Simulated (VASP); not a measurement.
# MgZrH4 (F-43m) in VASP: further runs

MgZrH4 is run at these levels: PBE; tasks: single point.

All numbers are computed with VASP 6.6.1; they aren't measurements. Logs are shortened: lines on timing, memory, paths and dates and some standing lists are left out, and cuts for length are marked.

## Step 1: The cell of the first run

The structure is cubic, space group F-43m (No. 216). The conventional cell has a = 6.057 Å, b = 6.057 Å, c = 6.057 Å, α = 90.00°, β = 90.00°, γ = 90.00°. Mg (site symmetry -43m) has 12 H at 2.53 Å and 4 Zr at 2.62 Å within 3.3 Å. Within 3.3 Å of Zr (site symmetry -43m) lie 12 H at 2.50 Å and 4 Mg at 2.62 Å. H (site symmetry 3m) has 6 H at 2.01 to 2.27 Å and 3 Zr at 2.50 Å and 3 Mg at 2.53 Å within 2.7 Å.

The cell was generated, and may not be a known phase.

## Step 2: Single point, PBE

INCAR reads:

```
SYSTEM = MgZrH4
PREC = Accurate
ENCUT = 600
EDIFF = 1E-6
ISMEAR = 0
SIGMA = 0.15
LREAL = .FALSE.
LASPH = .TRUE.
NELM = 120
ALGO = Normal
ISIF = 2
LWAVE = .FALSE.
LCHARG = .FALSE.
GGA = PE
NBANDS = 18
GGA_COMPAT = .FALSE.
```

KPOINTS reads:

```
regular mesh
0
G
  3 3 3
  0 0 0
```

POSCAR reads:

```
MgZrH4
1.0
    0.0000000000      3.0285380293      3.0285380293
    3.0285380293      0.0000000000      3.0285380293
    3.0285380293      3.0285380293      0.0000000000
Mg Zr H
1 1 4
Direct
    0.7500000000      0.7500000000      0.7500000000
    0.5000000000      0.5000000000      0.5000000000
    0.1326685599      0.6019943203      0.1326685599
    0.1326685599      0.1326685599      0.6019943203
    0.1326685599      0.1326685599      0.1326685599
    0.6019943203      0.1326685599      0.1326685599
```

Potentials or basis: VASP PAW PBE potentials, release 64 (Mg, Zr_sv, H).

Run with:

```
cat potpaw_PBE.64/Mg/POTCAR potpaw_PBE.64/Zr_sv/POTCAR potpaw_PBE.64/H/POTCAR > POTCAR
mpirun -np 1 vasp_std > vasp.out
```

OUTCAR:

```text
SYSTEM = MgZrH4
   PREC = Accurate
   ENCUT = 600
   EDIFF = 1E-6
   ISMEAR = 0
   LREAL = .FALSE.
   LASPH = .TRUE.
   NELM = 120
   ISIF = 2
   GGA = PE

 ion  position               nearest neighbor table
   1  0.750  0.750  0.750-   2 2.62   2 2.62   2 2.62   2 2.62
   2  0.500  0.500  0.500-   1 2.62   1 2.62   1 2.62   1 2.62
   3  0.133  0.602  0.133-
   4  0.133  0.133  0.602-
   5  0.133  0.133  0.133-
   6  0.602  0.133  0.133-

  LATTYP: Found a face centered cubic cell.
 ALAT       =     6.0570760586

  Lattice vectors:

 A1 = (   0.0000000000,   3.0285380293,   3.0285380293)
 A2 = (   3.0285380293,   0.0000000000,   3.0285380293)
 A3 = (   3.0285380293,   3.0285380293,   0.0000000000)

Analysis of symmetry for initial positions (statically):
=====================================================================
 Subroutine PRICEL returns:
 Original cell was already a primitive cell.

 Routine SETGRP: Setting up the symmetry group for a
 face centered cubic supercell.

 Subroutine GETGRP returns: Found 24 space group operations
 (whereof 24 operations were pure point group operations)
 out of a pool of 48 trial point group operations.

The static configuration has the point symmetry T_d .

Analysis of symmetry for dynamics (positions and initial velocities):
=====================================================================
 Subroutine PRICEL returns:
 Original cell was already a primitive cell.

 Routine SETGRP: Setting up the symmetry group for a
 face centered cubic supercell.

 Subroutine GETGRP returns: Found 24 space group operations
 (whereof 24 operations were pure point group operations)
 out of a pool of 48 trial point group operations.

The dynamic configuration has the point symmetry T_d .

 Subroutine INISYM returns: Found 24 space group operations
 (whereof 24 operations are pure point group operations),
 and found     1 'primitive' translations

----------------------------------------------------------------------------------------

                                     Primitive cell

  volume of cell :      55.5558

  direct lattice vectors                    reciprocal lattice vectors
     0.000000000  3.028538029  3.028538029    -0.165096160  0.165096160  0.165096160
     3.028538029  0.000000000  3.028538029     0.165096160 -0.165096160  0.165096160
     3.028538029  3.028538029  0.000000000     0.165096160  0.165096160 -0.165096160

  length of vectors
     4.282999555  4.282999555  4.282999555     0.285954938  0.285954938  0.285954938

  position of ions in fractional coordinates (direct lattice)
     0.750000000  0.750000000  0.750000000
     0.500000000  0.500000000  0.500000000
     0.132668560  0.601994320  0.132668560
     0.132668560  0.132668560  0.601994320
     0.132668560  0.132668560  0.132668560
     0.601994320  0.132668560  0.132668560

  ion indices of the primitive-cell ions
   primitive index   ion index
                 1           1
                 2           2
                 3           3
                 4           4
                 5           5
                 6           6

----------------------------------------------------------------------------------------

 KPOINTS: regular mesh

Automatic generation of k-mesh.
 Grid dimensions read from file:
 generate k-points for:    3    3    3

 Generating k-lattice:

  Cartesian coordinates                     Fractional coordinates (reciprocal lattice)
    -0.055032053  0.055032053  0.055032053     0.333333333  0.000000000  0.000000000
     0.055032053 -0.055032053  0.055032053     0.000000000  0.333333333  0.000000000
     0.055032053  0.055032053 -0.055032053     0.000000000  0.000000000  0.333333333

  Length of vectors
     0.095318313  0.095318313  0.095318313

  Shift w.r.t. Gamma in fractional coordinates (k-lattice)
     0.000000000  0.000000000  0.000000000

 Subroutine IBZKPT returns following result:
 ===========================================

 Found      4 irreducible k-points:

 Following reciprocal coordinates:
            Coordinates               Weight
  0.000000  0.000000  0.000000      1.000000
  0.333333  0.000000  0.000000      8.000000
  0.333333  0.333333  0.000000      6.000000
 -0.333333  0.333333  0.000000     12.000000
   k-points           NKPTS =      4   k-points in BZ     NKDIM =      4   number of bands    NBANDS=     18
   number of dos      NEDOS =    301   number of ions     NIONS =      6
   total plane-waves  NPLWV =  46656
   dimension x,y,z NGX =    36 NGY =   36 NGZ =   36
   dimension x,y,z NGXF=    72 NGYF=   72 NGZF=   72
   ions per type =               1   1   4
   NGX,Y,Z   is equivalent  to a cutoff of  13.97, 13.97, 13.97 a.u.
   NGXF,Y,Z  is equivalent  to a cutoff of  27.95, 27.95, 27.95 a.u.
 SYSTEM =  MgZrH4
   PREC   = accura    normal or accurate (medium, high low for compatibility)
   ISTART =      0    job   : 0-new  1-cont  2-samecut
   ICHARG =      2    charge: 1-file 2-atom 10-const
   ISPIN  =      1    spin polarized calculation?
   LNONCOLLINEAR =      F non collinear calculations
   LSORBIT =      F    spin-orbit coupling
   LASPH  =      T    aspherical Exc in radial PAW
   ENCUT  =  600.0 eV  44.10 Ry    6.64 a.u.   8.55  8.55  8.55*2*pi/ulx,y,z
   NELM   =    120;   NELMIN=  2; NELMDL= -5     # of ELM steps
   EDIFF  = 0.1E-05   stopping-criterion for ELM
   LREAL  =      F    real-space projection
   EDIFFG = 0.1E-04   stopping-criterion for IOM
   NSW    =      0    number of steps for IOM
   IBRION =     -1    ionic relax: 0-MD 1-quasi-New 2-CG
   NFREE  =      0    steps in history (QN), initial steepest desc. (CG)
   ISIF   =      2    stress and relaxation
   ISYM   =      2    0-nonsym 1-usesym 2-fastsym
   POTIM  = 0.5000    time-step for ionic-motion
   TEBEG  =    0.0;   TEEND  =   0.0 temperature during run
   PSTRESS=    0.0 pullay stress
   NELECT =      18.0000    total number of electrons
   NUPDOWN=      -1.0000    fix difference up-down
   EMIN   =  10.00;   EMAX   =-10.00  energy-range for DOS
   EFERMI =   0.00;   METHOD = LEGACY
   ISMEAR =     0;   SIGMA  =   0.15  broadening in eV -4-tet -1-fermi 0-gaus
   EFERMI_NEDOS =   21; number of points for ismear=-14 and -15
   IALGO  =     38    algorithm
   IMIX   =      4    mixing-type and parameters
     AMIX     =   0.40;   BMIX     =  1.00
     AMIX_MAG =   1.60;   BMIX_MAG =  1.00
  volume/ion in A,a.u.               =       9.26        62.48
  Fermi-wavevector in a.u.,A,eV,Ry     =   1.124405  2.124817 17.201653  1.264286
  Thomas-Fermi vector in A             =   2.261076
   LORBIT       =      0    0 simple, 1 ext, 2 COOP (PROOUT), +10 PAW based schemes
   GGA     = PE    functional components
   LHFCALC =     F    Hartree Fock is set to
   AEXX    =    0.0000 exact exchange contribution
   IVDW    =     0    specifies the selected vdW correction
   LEPSILON=     F    determine dielectric tensor
   LRPA    =     F    only Hartree local field effects (RPA)
 non-spin polarized calculation
 Gauss-broadening in eV      SIGMA  =   0.15
  energy-cutoff  :      600.00
  volume of cell :       55.56
 maximum number of plane-waves:      1866
 NGX is ok and might be reduce to    36
   NGX = 17   NGY = 17   NGZ = 17

 number of electron      18.0000001 magnetization

 Free energy of the ion-electron system (eV)
  ---------------------------------------------------
  ext. energy  EPLUGINS =         0.00000000
  ---------------------------------------------------
  free energy    TOTEN  =       -19.72248230 eV

  energy without entropy =      -19.66283229  energy(sigma->0) =      -19.69265730

 E-fermi :   5.5340     XC(G=0): -10.2501

 val. band max:        5.5287886404   @ k =   0.3333   0.0000   0.0000
 cond. band min:       5.6208916341   @ k =   0.0000   0.0000   0.0000
 fundamental gap:      0.0921029937
 Fermi energy:         5.5340245867

 k-point     1 :       0.0000    0.0000    0.0000
  band No.  band energies     occupation
      1     -44.1269      2.00000
      2     -22.1871      2.00000
      3     -22.1871      2.00000
      4     -22.1871      2.00000
      5      -3.9883      2.00000
      6       3.0659      2.00000
[... 10 lines left out ...]
     17      13.1385      0.00000
     18      13.1385      0.00000

 k-point     2 :       0.3333    0.0000    0.0000
  band No.  band energies     occupation
      1     -44.1244      2.00000
      2     -22.2350      2.00000
      3     -22.1931      2.00000
      4     -22.1931      2.00000
      5      -2.6673      2.00000
      6       0.8292      2.00000
[... 10 lines left out ...]
     17      12.5141      0.00000
     18      15.5219      0.00000

 k-point     3 :       0.3333    0.3333    0.0000
  band No.  band energies     occupation
      1     -44.1236      2.00000
      2     -22.2332      2.00000
      3     -22.2036      2.00000
      4     -22.2036      2.00000
      5      -2.2737      2.00000
      6       0.7268      2.00000
[... 10 lines left out ...]
     17      11.9651      0.00000
     18      15.3094      0.00000

 k-point     4 :      -0.3333    0.3333    0.0000
  band No.  band energies     occupation
      1     -44.1228      2.00000
      2     -22.2298      2.00000
      3     -22.2291      2.00000
      4     -22.2014      2.00000
      5      -1.1562      2.00000
      6      -0.0058      2.00000
[... 10 lines left out ...]
     17      13.7341      0.00000
     18      15.3304      0.00000

------------------------ aborting loop because EDIFF is reached ----------------------------------------

  FORCE on cell =-STRESS in cart. coord.  units (eV):
  Direction    XX          YY          ZZ          XY          YZ          ZX
  --------------------------------------------------------------------------------------
  -------------------------------------------------------------------------------------
  Total       -0.0522223     -0.0522223     -0.0522223      0.0000000     -0.0000000     -0.0000000
  in kB       -1.5060441     -1.5060441     -1.5060441      0.0000000     -0.0000000     -0.0000000
  external PRESSURE =      -1.5060441 kB  Pullay stress =       0.0000000 kB

 VOLUME and BASIS-vectors are now :
 -----------------------------------------------------------------------------
  energy-cutoff  :      600.00
  volume of cell :       55.56
      direct lattice vectors                 reciprocal lattice vectors
     0.000000000  3.028538029  3.028538029    -0.165096160  0.165096160  0.165096160
     3.028538029  0.000000000  3.028538029     0.165096160 -0.165096160  0.165096160
     3.028538029  3.028538029  0.000000000     0.165096160  0.165096160 -0.165096160

 POSITION                                       TOTAL-FORCE (eV/Angst)
 -----------------------------------------------------------------------------------
      4.54281      4.54281      4.54281         0.000000     -0.000000      0.000000
      3.02854      3.02854      3.02854         0.000000     -0.000000      0.000000
      2.22495      0.80358      2.22495         0.000134     -0.000134      0.000134
      2.22495      2.22495      0.80358         0.000134      0.000134     -0.000134
      0.80358      0.80358      0.80358        -0.000134     -0.000134     -0.000134
      0.80358      2.22495      2.22495        -0.000134      0.000134      0.000134
 -----------------------------------------------------------------------------------
    total drift:                                0.000000      0.000000      0.000000

  FREE ENERGIE OF THE ION-ELECTRON SYSTEM (eV)
  ---------------------------------------------------
  free  energy   TOTEN  =       -19.7224822997 eV

  energy  without entropy=      -19.6628322921  energy(sigma->0) =      -19.69265730
```

Run time: 9.1 s. Hardware: 1 thread of AMD EPYC 7R13 (Zen 3), shared host; peak memory 0.17 GiB.

Results:

```yaml
Free_energy: -19.7225 eV
Pressure: -0.2 GPa
Band_gap_on_the_k_mesh: zero (bands 9 and 10 overlap by 0.09 eV)
```

Caveat: the k points lie up to 0.60 Å⁻¹ apart.

## Step 3: Single point, PBE

This run uses another cell than the first one, of 9.32 Å³/atom.

INCAR, as its differences from that of step 2:

```diff
@@ -12,4 +12,6 @@
 LWAVE = .FALSE.
-LCHARG = .FALSE.
+LCHARG = .TRUE.
 GGA = PE
+LELF = .TRUE.
+LVHAR = .TRUE.
 NBANDS = 18
```

KPOINTS reads:

```
Automatic mesh
0
G
  3 3 3
  0 0 0
```

POSCAR reads:

```
MgZrH4
1.0
    0.0000000000      3.0355890058      3.0355890058
    3.0355890058      0.0000000000      3.0355890058
    3.0355890058      3.0355890058      0.0000000000
Mg Zr H
1 1 4
Direct
    0.7500000000      0.7500000000      0.7500000000
    0.0000000000      0.0000000000      0.0000000000
    0.8972454817      0.3675848394      0.3675848394
    0.3675848394      0.3675848394      0.3675848394
    0.3675848394      0.8972454817      0.3675848394
    0.3675848394      0.3675848394      0.8972454817
```

Potentials or basis: VASP PAW PBE potentials, release 64 (Mg, Zr_sv, H).

Run with:

```
cat potpaw_PBE.64/Mg/POTCAR potpaw_PBE.64/Zr_sv/POTCAR potpaw_PBE.64/H/POTCAR > POTCAR
mpirun -np 1 vasp_std > vasp.out
```

Wall time 9.9 s (1 thread of AMD EPYC 7R13 (Zen 3), shared host); peak memory 0.17 GiB.

Results (log left out):

| Quantity | Value |
| --- | --- |
| Free energy | -19.7215 eV |
| Pressure | -0.7 GPa |
| Largest force | 0.011 eV/Å |
| Band gap on the k mesh | zero (bands 9 and 10 overlap by 0.10 eV) |

Forces in eV/Å, atoms in the order of the input:
```
Mg   0.000  0.000  0.000
Zr   0.000  0.000  0.000
H   -0.007  0.007  0.007
H   -0.007 -0.007 -0.007
H    0.007 -0.007  0.007
H    0.007  0.007 -0.007
```

Levels at points of the mesh, in eV from the Fermi level:
```csv
k point,band 6,band 7,band 8,band 9,band 10,band 11,band 12,band 13
"(0.00, 0.00, 0.00)",-2.45,-2.45,-2.45,0.09,0.09,1.30,1.30,1.30
```

Caveat: the k points lie up to 0.60 Å⁻¹ apart.

The gap in the log of VASP goes by the Fermi energy; the results here count the filled bands.